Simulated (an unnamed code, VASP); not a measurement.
**Ag7B: VASP beside the unnamed code**

```
Ag B
1.0
    -3.37780    3.37780    3.37780
     3.37780   -3.37780    3.37780
     3.37780    3.37780   -3.37780
Ag B
7 1
Direct
  0.00000 0.50000 0.50000
  0.50000 0.50000 0.00000
  0.50000 0.00000 0.50000
  0.00000 0.00000 0.50000
  0.00000 0.50000 0.00000
  0.50000 0.00000 0.00000
  0.50000 0.50000 0.50000
  0.00000 0.00000 0.00000
```

Change from the starting cell: species swapped into the Fe7Co type (Im-3m, No. 229).

Alike in both runs: task single point; functional PBE; k mesh 4 × 4 × 4; occupations gaussian, width 0.1 eV; no spin polarisation.

|  | VASP | unnamed code |
| --- | --- | --- |
| version | VASP 6.6.1 | unnamed code |
| potentials or method | VASP PAW PBE potentials, release 64 (Ag, B) | scalar-relativistic, plane waves, PAW |
| plane-wave cutoff (eV) | 520 | 420 |
| valence electrons in the cell | 80 | 136 |

```csv
,VASP,unnamed code,unnamed code less VASP
gap on the k mesh at the Fermi level (eV),none,none,-
pressure (GPa),-8.3,-8.3,+0.04
```

A gap of «none» marks a metal or a gap that the smearing closes. VASP's potentials hold 80 valence electrons a cell and the unnamed code's 136, so a difference there can come from the potentials and not from the codes.

How long it took:

|  | VASP | unnamed code |
| --- | --- | --- |
| wall time | not given | 2.2 s |
| run on | 1 core | 1 thread |
| processor | Intel Xeon Platinum 8559C (Emerald Rapids) | Intel Xeon Platinum 8488C (Sapphire Rapids) |
| launch command | `mpirun -np 1 vasp_std > vasp.out` | `dft run input.yaml --threads 1 --pin off --max-ram 2560MiB --backend cpu --events-out ev --progress --plain --runs-dir out` |

Each run was timed once on a host shared with other jobs, which can slow it. A time includes anything else that the run computed. The unnamed code was a development build. These times show the scale of the cost.
